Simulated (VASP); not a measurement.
# CoO: single point with PBE+U

CoO:

```
Co O
1.0
     4.32390    2.22585    2.22585
     2.22585    4.32390    2.22585
     2.22585    2.22585    4.32390
Co O
2 2
Direct
  0.00000 0.00000 0.00000
  0.50000 0.50000 0.50000
  0.25000 0.25000 0.25000
  0.75000 0.75000 0.75000
```

```
Program                : VASP 6.6.1
Task                   : single point
Functional             : PBE
Potentials or basis    : VASP PAW PBE potentials, release 64 (Co, O)
Cutoff                 : 600 eV
k mesh                 : 9 × 9 × 9
Occupations            : fermi-dirac, width 0.1 eV
Spin                   : collinear spin, antiferromagnetic start
Starting moments       : [3.0, -3.0, 0.0, 0.0] μB
Hubbard terms          : Co d U = 3.0 eV
Dipole correction      : no
Further INCAR settings : ALGO = Normal; EDIFF = 1e-06; NBANDS = 27
```

```json
{"Pressure": "1.7 GPa", "Band gap on the k mesh": "1.92 eV", "Net moment": "0.00 μB per cell", "Site moments": "Co +2.63, -2.63; O +0.00 μB", "Valence electrons inside the program's atomic spheres": "Co 7.81; O 5.00"}
```

Stress tensor (GPa, compression positive):
```
 1.75 -2.75 -2.75
-2.75  1.75 -2.75
-2.75 -2.75  1.75
```

Levels at points of the mesh, in eV from the valence-band top:
Spin up:
| k point | band 12 | band 13 | band 14 | band 15 | band 16 | band 17 | band 18 | band 19 |
| --- | --- | --- | --- | --- | --- | --- | --- | --- |
| (0.00, 0.00, 0.00) | -1.46 | -1.46 | -1.13 | -1.13 | 1.92 | 2.36 | 3.48 | 3.48 |
Spin down:
```tsv
k point	band 13	band 14	band 15	band 16	band 17	band 18
(0.00, 0.00, 0.00)	-1.46	-1.13	-1.13	1.92	2.36	3.48
```

Eigenvalues of the final occupation matrices:
```
    site  spin  trace               eigenvalues
site 1 d     1   4.90  0.96 0.96 0.97 1.00 1.00
site 1 d     2   2.27  0.05 0.16 0.16 0.95 0.95
site 2 d     1   2.27  0.05 0.16 0.16 0.95 0.95
site 2 d     2   4.90  0.96 0.96 0.97 1.00 1.00
```

It took 30 min on 1 thread of Oxide Virtual Turin-like Processor (shared host), peak memory 0.45 GiB.

A k mesh can miss the band edges. The state reached can hang on the start; a lower one may exist.
